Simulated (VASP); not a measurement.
# Al2Ru in VASP: a series of runs

The runs below take Al2Ru through single point, with PBEsol.

All numbers are computed with VASP 6.6.1; they aren't measurements. Logs are shortened: lines on timing, memory, paths and dates and some standing lists are left out, and cuts for length are marked.

## (1) The cell of the first run

The structure is monoclinic, space group C2/c (No. 15). The conventional cell has a = 4.713 Å, b = 8.770 Å, c = 4.640 Å, α = 90.00°, β = 120.03°, γ = 90.00°. Al (site symmetry 1) has 5 Ru at 2.57 to 2.74 Å and 9 Al at 2.59 to 3.21 Å within 3.4 Å. Within 3.4 Å of Ru (site symmetry 2) lie 10 Al at 2.57 to 2.74 Å and 4 Ru at 3.19 to 3.20 Å.

## (2) Single point, PBEsol

INCAR

```
PREC = Accurate
ENCUT = 520
EDIFF = 1E-6
ISMEAR = 0
SIGMA = 0.01
LREAL = False
LASPH = True
NELM = 60
ALGO = Normal
ISIF = 2
LWAVE = False
LCHARG = False
GGA = PS
NBANDS = 29
KPAR = 2
```

KPOINTS

```
Automatic mesh
0
Gamma
  10 10 10
```

POSCAR

```
Al2Ru
1.0
    0.0174443657      4.0172417214      4.3850793490
    2.3566304173      0.0102827999      4.3850793490
    2.3740747831      4.0275245213      0.0000000000
Al Ru
4 2
Direct
    0.0796981840      0.4207308138      0.0778469493
    0.4207308138      0.0796981840      0.4217240528
    0.1703018160      0.8292691862      0.1721530507
    0.8292691862      0.1703018160      0.8282759472
    0.7498834152      0.7498834152      0.7501165848
    0.5001165848      0.5001165848      0.4998834152
```

Potentials or basis: VASP PAW PBE potentials, release 64 (Al, Ru_pv).

Launch:

```console
$ cat potpaw_PBE.64/Al/POTCAR potpaw_PBE.64/Ru_pv/POTCAR > POTCAR
$ mpirun -np 2 vasp_std > vasp.out
```

OUTCAR:

```text
PREC = Accurate
   ENCUT = 520
   EDIFF = 1E-6
   ISMEAR = 0
   LREAL = False
   LASPH = True
   NELM = 60
   ISIF = 2
   GGA = PS

 ion  position               nearest neighbor table
   1  0.080  0.421  0.078-   6 2.57   6 2.57   3 2.59   3 2.60   5 2.64   2 2.67   2 2.68   5 2.72
                             5 2.74   2 2.75   4 3.19   4 3.19   4 3.21   4 3.21
   2  0.421  0.080  0.422-   6 2.57   6 2.57   4 2.59   4 2.60   5 2.64   1 2.67   1 2.68   5 2.72
                             5 2.74   1 2.75   3 3.19   3 3.19   3 3.21   3 3.21
   3  0.170  0.829  0.172-   5 2.57   5 2.57   1 2.59   1 2.60   6 2.64   4 2.67   4 2.68   6 2.72
                             6 2.74   4 2.75   2 3.19   2 3.19   2 3.21   2 3.21
   4  0.829  0.170  0.828-   5 2.57   5 2.57   2 2.59   2 2.60   6 2.64   3 2.67   3 2.68   6 2.72
                             6 2.74   3 2.75   1 3.19   1 3.19   1 3.21   1 3.21
   5  0.750  0.750  0.750-   4 2.57   3 2.57   3 2.57   4 2.57   1 2.64   2 2.64   1 2.72   2 2.72
                             2 2.74   1 2.74   6 3.19   6 3.19   6 3.20   6 3.20
   6  0.500  0.500  0.500-   2 2.57   1 2.57   1 2.57   2 2.57   3 2.64   4 2.64   3 2.72   4 2.72
                             4 2.74   3 2.74   5 3.19   5 3.19   5 3.20   5 3.20

  LATTYP: Found a base centered monoclinic cell.
 ALAT       =     4.7133057019
 B/A-ratio  =     1.8607235033
 C/A-ratio  =     0.9843993154
 COS(beta)  =    -0.5003863849

  Lattice vectors:

 A1 = (   2.3566304173,   0.0102827999,   4.3850793490)
 A2 = (   2.3566304174,   0.0102827999,  -4.3850793490)
 A3 = (  -2.3391860516,   4.0069589215,   0.0000000000)

Analysis of symmetry for initial positions (statically):
=====================================================================
 Subroutine PRICEL returns:
 Original cell was already a primitive cell.

 Routine SETGRP: Setting up the symmetry group for a
 base centered monoclinic supercell.

 Subroutine GETGRP returns: Found  4 space group operations
 (whereof  2 operations were pure point group operations)
 out of a pool of  4 trial point group operations.

The static configuration has the point symmetry C_2 .
 The point group associated with its full space group is C_2h.

Analysis of symmetry for dynamics (positions and initial velocities):
=====================================================================
 Subroutine PRICEL returns:
 Original cell was already a primitive cell.

 Routine SETGRP: Setting up the symmetry group for a
 base centered monoclinic supercell.

 Subroutine GETGRP returns: Found  4 space group operations
 (whereof  2 operations were pure point group operations)
 out of a pool of  4 trial point group operations.

The dynamic configuration has the point symmetry C_2 .
[... 110 lines left out ...]
   EDIFFG = 0.1E-04   stopping-criterion for IOM
   NSW    =      0    number of steps for IOM
   IBRION =     -1    ionic relax: 0-MD 1-quasi-New 2-CG
   NFREE  =      0    steps in history (QN), initial steepest desc. (CG)
   ISIF   =      2    stress and relaxation
   ISYM   =      2    0-nonsym 1-usesym 2-fastsym
   POTIM  = 0.5000    time-step for ionic-motion
   TEBEG  =    0.0;   TEEND  =   0.0 temperature during run
   PSTRESS=    0.0 pullay stress
   NELECT =      40.0000    total number of electrons
   NUPDOWN=      -1.0000    fix difference up-down
   EMIN   =  10.00;   EMAX   =-10.00  energy-range for DOS
   EFERMI =   0.00;   METHOD = LEGACY
   ISMEAR =     0;   SIGMA  =   0.01  broadening in eV -4-tet -1-fermi 0-gaus
   EFERMI_NEDOS =   21; number of points for ismear=-14 and -15
   IALGO  =     38    algorithm
   IMIX   =      4    mixing-type and parameters
     AMIX     =   0.40;   BMIX     =  1.00
     AMIX_MAG =   1.60;   BMIX_MAG =  1.00
  volume/ion in A,a.u.               =      13.84        93.38
  Fermi-wavevector in a.u.,A,eV,Ry     =   1.283380  2.425237 22.409670  1.647064
  Thomas-Fermi vector in A             =   2.415636
   LORBIT       =      0    0 simple, 1 ext, 2 COOP (PROOUT), +10 PAW based schemes
   GGA     = PS    functional components
   LHFCALC =     F    Hartree Fock is set to
   AEXX    =    0.0000 exact exchange contribution
   IVDW    =     0    specifies the selected vdW correction
   LEPSILON=     F    determine dielectric tensor
   LRPA    =     F    only Hartree local field effects (RPA)
 non-spin polarized calculation
 Gauss-broadening in eV      SIGMA  =   0.01
  energy-cutoff  :      520.00
  volume of cell :       83.03
 maximum number of plane-waves:      2257
 NGX is ok and might be reduce to    48
   NGX = 23   NGY = 19   NGZ = 17

 number of electron      40.0000001 magnetization

 Free energy of the ion-electron system (eV)
  ---------------------------------------------------
  ext. energy  EPLUGINS =         0.00000000
  ---------------------------------------------------
  free energy    TOTEN  =       -40.82371747 eV

  energy without entropy =      -40.82371747  energy(sigma->0) =      -40.82371747

 E-fermi :  10.5371     XC(G=0): -11.9733

 val. band max:       10.4934142071   @ k =   0.0000   0.0000   0.0000
 cond. band min:      10.5831940168   @ k =   0.0000   0.3000   0.3000
 fundamental gap:      0.0897798097
 Fermi energy:        10.5370817199

 k-point     1 :       0.0000    0.0000    0.0000
  band No.  band energies     occupation
      1     -32.1630      2.00000
      2     -32.0801      2.00000
      3     -32.0773      2.00000
      4     -32.0256      2.00000
      5     -32.0148      2.00000
      6     -32.0105      2.00000
[... 757 lines left out ...]
     28      15.2719      0.00000
     29      16.4306      0.00000

 [... further k-points ...]
[... 5 lines left out ...]
  --------------------------------------------------------------------------------------
  -------------------------------------------------------------------------------------
  Total       -0.6721810     -1.2932751     -0.4082365     -0.4436000      0.0000000      0.0000000
  in kB      -12.9711402    -24.9564519     -7.8777778     -8.5601904      0.0000000      0.0000000
  external PRESSURE =     -15.2684566 kB  Pullay stress =       0.0000000 kB

 VOLUME and BASIS-vectors are now :
 -----------------------------------------------------------------------------
  energy-cutoff  :      520.00
  volume of cell :       83.03
      direct lattice vectors                 reciprocal lattice vectors
     0.017444366  4.017241721  4.385079349    -0.212714445  0.125387194  0.114023022
     2.356630417  0.010282800  4.385079349     0.212714445 -0.125387194  0.114023022
     2.374074783  4.027524521  0.000000000     0.211628269  0.123544540 -0.114023022

 POSITION                                       TOTAL-FORCE (eV/Angst)
 -----------------------------------------------------------------------------------
      1.17771      0.63802      2.19442         0.000603     -0.000740      0.000097
      1.19636      3.38950      2.19442        -0.000603      0.000740      0.000097
      2.36596      1.38602      4.38320        -0.000603      0.000740     -0.000097
      2.38219      6.66903      4.38320         0.000603     -0.000740     -0.000097
      3.56111      6.04129      6.57660         0.000000      0.000000     -0.000139
      2.37407      4.02752      4.38610        -0.000000      0.000000      0.000139
 -----------------------------------------------------------------------------------
    total drift:                                0.000000      0.000000     -0.000000

  FREE ENERGIE OF THE ION-ELECTRON SYSTEM (eV)
  ---------------------------------------------------
  free  energy   TOTEN  =       -40.8237174694 eV

  energy  without entropy=      -40.8237174694  energy(sigma->0) =      -40.82371747
```

OSZICAR:

```text
N       E                     dE             d eps       ncg     rms          rms(c)
DAV:   1     0.290018446516E+03    0.29002E+03   -0.21406E+04 17604   0.131E+03
DAV:   2    -0.319290770136E+02   -0.32195E+03   -0.31083E+03 17569   0.348E+02
DAV:   3    -0.425094204626E+02   -0.10580E+02   -0.10431E+02 20313   0.602E+01
DAV:   4    -0.426348387695E+02   -0.12542E+00   -0.12530E+00 19025   0.643E+00
DAV:   5    -0.426374389626E+02   -0.26002E-02   -0.26001E-02 20371   0.967E-01    0.186E+01
DAV:   6    -0.416834232741E+02    0.95402E+00   -0.14850E+01 18249   0.258E+01    0.589E+00
DAV:   7    -0.409316984622E+02    0.75172E+00   -0.38589E+00 17707   0.134E+01    0.384E+00
DAV:   8    -0.408292481430E+02    0.10245E+00   -0.20684E-01 18694   0.334E+00    0.614E-01
DAV:   9    -0.408241612360E+02    0.50869E-02   -0.95176E-03 20062   0.531E-01    0.367E-01
DAV:  10    -0.408238506662E+02    0.31057E-03   -0.27822E-03 18795   0.400E-01    0.130E-01
DAV:  11    -0.408237248711E+02    0.12580E-03   -0.77602E-04 18569   0.210E-01    0.462E-02
DAV:  12    -0.408237178273E+02    0.70438E-05   -0.29565E-05 21160   0.375E-02    0.610E-03
DAV:  13    -0.408237174694E+02    0.35786E-06   -0.74406E-07 11864   0.524E-03
   1 F= -.40823717E+02 E0= -.40823717E+02  d E =-.360916E-13
```

Run time: 11 min. Hardware: 2 MPI ranks of AMD EPYC 7R43 (Zen 3), shared host; peak memory 0.61 GiB.

Results:

- Free energy: -40.8237 eV
- Pressure: -1.5 GPa

Stress tensor (GPa, compression positive):
```
-1.30 -0.86  0.00
-0.86 -2.50  0.00
 0.00  0.00 -0.79
```

Levels at points of the mesh, in eV from the Fermi level:
| k point | band 16 | band 17 | band 18 | band 19 | band 20 | band 21 | band 22 | band 23 | band 24 | band 25 |
| --- | --- | --- | --- | --- | --- | --- | --- | --- | --- | --- |
| (0.00, 0.00, 0.00) | -2.93 | -2.03 | -1.33 | -1.26 | -0.04 | 1.65 | 2.25 | 2.31 | 2.50 | 2.69 |
| (0.50, 0.00, 0.00) | -2.54 | -2.18 | -2.16 | -1.15 | -0.92 | 0.31 | 0.67 | 1.74 | 3.22 | 4.19 |
| (0.50, 0.50, 0.00) | -2.37 | -1.61 | -1.59 | -1.44 | -1.33 | 2.17 | 2.20 | 2.37 | 2.39 | 3.53 |
| (0.00, 0.00, 0.50) | -2.55 | -2.19 | -2.11 | -1.16 | -0.91 | 0.28 | 0.72 | 1.77 | 3.26 | 4.17 |
| (0.50, 0.00, 0.50) | -2.80 | -2.30 | -2.30 | -1.46 | -1.46 | 1.70 | 1.70 | 2.40 | 2.40 | 3.18 |
| (0.00, 0.50, 0.50) | -2.86 | -2.53 | -2.53 | -1.28 | -1.28 | 0.31 | 0.31 | 4.63 | 4.63 | 4.75 |

Caveat: the PAW data sets were made with another functional, which shifts forces and pressure a little.

(Part 1 of 3 ends here.)
